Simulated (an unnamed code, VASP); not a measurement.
**TiO2: VASP beside the unnamed code**

```
Ti O
1.0
    -1.89210    1.89210    4.75730
     1.89210   -1.89210    4.75730
     1.89210    1.89210   -4.75730
Ti O
2 4
Direct
  0.75000 0.25000 0.50000
  0.00000 0.00000 0.00000
  0.79190 0.79190 0.00000
  0.54190 0.04190 0.50000
  0.95810 0.45810 0.50000
  0.20810 0.20810 0.00000
```

Alike in both runs: task relaxation of cell and atoms; functional PBE; dispersion D4; k mesh 10 × 10 × 10; occupations fermi-dirac, width 0.05 eV; no spin polarisation.

|  | VASP | unnamed code |
| --- | --- | --- |
| version | VASP 6.6.1 | unnamed code |
| potentials or method | VASP PAW PBE potentials, release 64 (Ti_sv, O) | unnamed-code PAW |
| plane-wave cutoff (eV) | 600 | 420 |
| valence electrons in the cell | 48 | 48 |

```tsv
	VASP	unnamed code	unnamed code less VASP
gap on the k mesh at the Fermi level, each at its own relaxed structure (eV)	2.11	2.14	+0.027
relaxed volume (Å³/atom)	11.47	11.45	-0.020
relaxed length of the cell vector where the two differ most in proportion (Å)	5.501	5.496	-0.0047
```

Noted on the unnamed code's run: the plane-wave basis is chosen anew once the cell has moved, so the energies of steps on either side of that aren't comparable.

How long it took:

- unnamed code: 47 s of wall time on 2 threads of an Arm Neoverse V2, started by `dft run input.yaml --threads 2 --pin off --max-ram 5632MiB --backend cpu --events-out ev --progress --plain --runs-dir out`.

Each run was timed once on a host shared with other jobs, which can slow it. The unnamed code's time covers its whole relaxation, of 8 steps. The unnamed code was a development build.
